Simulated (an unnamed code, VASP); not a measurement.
# Ge3P4: VASP beside the unnamed code

```xyz
7
Lattice="5.0709 0.0000 0.0000 0.0000 5.0709 0.0000 0.0000 0.0000 5.0709" Properties=species:S:1:pos:R:3 pbc="T T T"
Ge    0.0000    2.5355    0.0000
Ge    2.5355    0.0000    0.0000
Ge    0.0000    0.0000    2.5355
P     0.0000    2.5355    2.5355
P     2.5355    0.0000    2.5355
P     2.5355    2.5355    0.0000
P     2.5355    2.5355    2.5355
```

Alike in both runs: functional PBE; k mesh 8 × 8 × 8; occupations gaussian, width 0.1 eV; no spin polarisation.

The unnamed code relaxed the structure, and its values are those at the end. VASP's run is a single point on that final structure, the one shown.

|  | VASP | unnamed code |
| --- | --- | --- |
| version | VASP 6.6.1 | unnamed code |
| potentials or method | VASP PAW PBE potentials, release 64 (Ge_d, P) | scalar-relativistic, plane waves, PAW |
| plane-wave cutoff (eV) | 520 | 420 |
| valence electrons in the cell | 62 | 62 |

VASP gave:

```
gap on the k mesh at the Fermi level (eV) : none
pressure (GPa)                            : -0.1
```

**Question.** What did the unnamed code give for the same quantities?

**Answer.** gap on the k mesh at the Fermi level (eV): none; pressure (GPa): 0.0.

A gap of «none» marks a metal or a gap that the smearing closes. The functional is the same, so the differences come from potentials, cutoffs and numerics.

How long it took:

- unnamed code: 35 s of wall time on 1 thread of an Intel Xeon at 2.6 GHz (Ice Lake), started by `dft run input.yaml --threads 1 --pin off --max-ram 2048MiB --backend cpu --events-out ev --progress --plain --runs-dir out`.

Each time is that of a single run on a shared host, so it is rough. The unnamed code's time covers its whole relaxation, of 4 steps. The unnamed code was a development build.
